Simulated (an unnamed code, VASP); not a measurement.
**Two plane-wave programs on MgSe**

```
Mg Se
1.0
     0.00000    2.69586    2.69586
     2.69586    0.00000    2.69586
     2.69586    2.69586    0.00000
Mg Se
1 1
Direct
  0.00000 0.00000 0.00000
  0.50000 0.50000 0.50000
```

Alike in both runs: functional LDA; k mesh 8 × 8 × 8; occupations gaussian, width 0.02 eV; no spin polarisation.

The unnamed code relaxed the structure, and its values are those at the end. VASP's run is a single point on that final structure, the one shown.

|  | VASP | unnamed code |
| --- | --- | --- |
| version | VASP 6.6.1 | unnamed code |
| potentials or method | VASP PAW LDA potentials, release 64 (Mg, Se), cutoff 600 eV | scalar-relativistic, plane waves, PAW |
| valence electrons in the cell | 8 | 26 |

```csv
,VASP,unnamed code,unnamed code less VASP
gap on the k mesh at the Fermi level (eV),1.70,1.72,+0.014
least direct gap on the mesh (eV),2.62,2.60,-0.023
pressure (GPa),-0.3,0.0,+0.31
```

LDA's correlation is that of Perdew and Zunger in VASP and of Perdew and Wang (1992) in the unnamed code. VASP's potentials hold 8 valence electrons a cell and the unnamed code's 26, so a difference there can come from the potentials and not from the codes.

Run times:

|  | unnamed code | VASP |
| --- | --- | --- |
| wall time | 2.2 s | not given |
| run on | 4 threads | 1 core |
| processor | Arm Neoverse V2 | AMD EPYC 9R45 (Zen 5) |
| launch command | `dft run input.yaml --threads 4 --pin off --max-ram 12288MiB --backend cpu --events-out ev --progress --plain --runs-dir out` | `mpirun -np 1 vasp_std > vasp.out` |

Each run was timed once on a shared host, so it is rough. The unnamed code's time covers its whole relaxation, of 5 steps. The unnamed code was a development build.
